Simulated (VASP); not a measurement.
Ca7S8 (a cell with a defect): single point with PBEsol

Ca7S8 (a cell with a defect):

```
CELL_PARAMETERS angstrom
0.00000 5.63437 -5.63437
5.63437 5.63437 0.00000
5.63437 0.00000 -5.63437
ATOMIC_POSITIONS crystal
Ca 0.00000 0.18123 0.50000
Ca 0.52827 0.98710 0.49480
Ca 0.47173 0.51017 0.50520
Ca 0.99480 0.98710 0.02827
Ca 0.00520 0.51017 0.97173
Ca 0.50000 0.98034 0.00000
Ca 0.50000 0.52212 0.00000
S 0.25002 0.75140 0.24998
S 0.30159 0.25544 0.19841
S 0.75628 0.72449 0.25628
S 0.76194 0.25509 0.26194
S 0.23806 0.77898 0.73806
S 0.24372 0.23704 0.74372
S 0.74998 0.75140 0.75002
S 0.69841 0.25544 0.80159
```

| Quantity | Value |
| --- | --- |
| Program | VASP 6.6.1 |
| Task | single point |
| Functional | PBEsol |
| Potentials or basis | VASP PAW PBE potentials, release 64 (Ca_sv, S) |
| Cutoff | 400 eV |
| k mesh | 4 × 4 × 4 |
| Occupations | gaussian, width 0.05 eV |
| Spin | no spin polarisation |
| Dipole correction | no |
| Charge | -2 |
| Further INCAR settings | ALGO = Normal; EDIFF = 1e-06; NBANDS = 72; NELECT = 120.0 |

```
Largest force : 1.183 eV/Å
```

Forces on the atoms (eV/Å):
```
Ca  -0.837 -0.837  0.000
Ca   0.041  0.023  0.048
Ca   0.023  0.041 -0.048
Ca   0.023  0.041  0.048
Ca   0.041  0.023 -0.048
Ca   0.085  0.085  0.000
Ca   0.098  0.098  0.000
S    0.086  0.048  0.000
S    0.177  0.063  0.000
S    0.057  0.057  0.098
S    0.018  0.018 -0.015
S    0.018  0.018  0.015
S    0.057  0.057 -0.098
S    0.048  0.086  0.000
S    0.063  0.177  0.000
```

Levels at points of the mesh, in eV from the Fermi level:
| k point | band 57 | band 58 | band 59 | band 60 | band 61 | band 62 | band 63 | band 64 |
| --- | --- | --- | --- | --- | --- | --- | --- | --- |
| (0.00, 0.00, 0.00) | -0.97 | -0.63 | -0.49 | -0.29 | 1.90 | 1.93 | 2.01 | 3.01 |
| (0.50, 0.00, 0.00) | -1.16 | -1.05 | -0.75 | -0.70 | 2.50 | 2.86 | 2.95 | 2.98 |
| (0.00, 0.50, 0.00) | -1.12 | -0.90 | -0.66 | -0.57 | 2.78 | 3.00 | 3.12 | 3.20 |
| (0.50, 0.50, 0.00) | -1.04 | -1.00 | -0.97 | -0.78 | 2.30 | 2.67 | 3.66 | 3.70 |
| (0.50, 0.00, 0.50) | -1.23 | -0.95 | -0.90 | -0.62 | 2.09 | 3.25 | 3.73 | 3.78 |

Wall time 9.2 min on 1 thread of Intel(R) Xeon(R) Platinum 8488C (Sapphire Rapids), on a shared host, peak memory 0.51 GiB.

Caveat: the cell carries a net charge on a neutralising background, which shifts energy and pressure; the cell is charged against a uniform background, so pressure and absolute levels hang on convention; the PAW data sets were made with another functional, which shifts forces and pressure a little.
